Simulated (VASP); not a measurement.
YTl4: single point with PBE

The system is YTl4.

```
CELL_PARAMETERS angstrom
4.92985 0.00000 0.00000
0.00000 4.92985 0.00000
0.00000 0.00000 6.80458
ATOMIC_POSITIONS crystal
Y 0.50000 0.50000 0.46486
Tl 0.00000 0.00000 0.19675
Tl 0.50000 0.00000 0.73217
Tl 0.00000 0.50000 0.73217
Tl 0.50000 0.50000 0.01785
```

The cell was generated, and may not be a known phase.

| Item | Value |
| --- | --- |
| Program | VASP 6.6.1 |
| Task | single point |
| Functional | PBE |
| Potentials or basis | VASP PAW PBE potentials, release 64 (Y_sv, Tl_d) |
| Cutoff | 500 eV |
| k mesh | 4 × 4 × 4 |
| Occupations | gaussian, width 0.1 eV |
| Spin | no spin polarisation |
| Dipole correction | no |
| Further INCAR settings | ALGO = Normal; EDIFF = 1e-06; NBANDS = 40 |

- Pressure: 0.1 GPa
- Largest force: 0.289 eV/Å
- Band gap on the k mesh: zero (an odd number of electrons rules out a gap without spin polarisation)

Forces on the atoms (eV/Å):
```
Y    0.000  0.000 -0.289
Tl   0.000  0.000  0.064
Tl   0.000  0.000 -0.015
Tl   0.000  0.000 -0.015
Tl   0.000  0.000  0.255
```

Stress tensor (GPa, compression positive):
```
-0.02  0.00  0.00
 0.00 -0.02  0.00
 0.00  0.00  0.26
```

Levels at points of the mesh, in eV from the Fermi level:
```csv
k point,band 28,band 29,band 30,band 31,band 32,band 33,band 34,band 35
"(0.00, 0.00, 0.00)",-4.24,-1.41,-1.19,-1.19,0.49,0.49,0.71,1.79
"(0.50, 0.00, 0.00)",-4.66,-1.44,-1.10,0.04,0.24,0.84,1.33,1.56
"(0.50, 0.50, 0.00)",-5.70,-1.38,-1.38,-1.36,-1.35,0.48,0.59,0.59
"(0.00, 0.00, 0.50)",-3.86,-1.45,-1.45,-0.81,0.46,1.19,1.19,1.33
"(0.50, 0.00, 0.50)",-5.27,-0.85,-0.46,-0.22,0.21,0.51,0.74,1.87
"(0.50, 0.50, 0.50)",-5.57,-2.72,-2.31,-1.85,-1.85,1.30,1.30,1.78
```

Run time: 81 s on 1 thread of Intel Xeon 8481C, on a shared host, peak memory 0.3 GiB.

Caveat: spin-orbit coupling is left out, which moves the levels of the heavy elements.
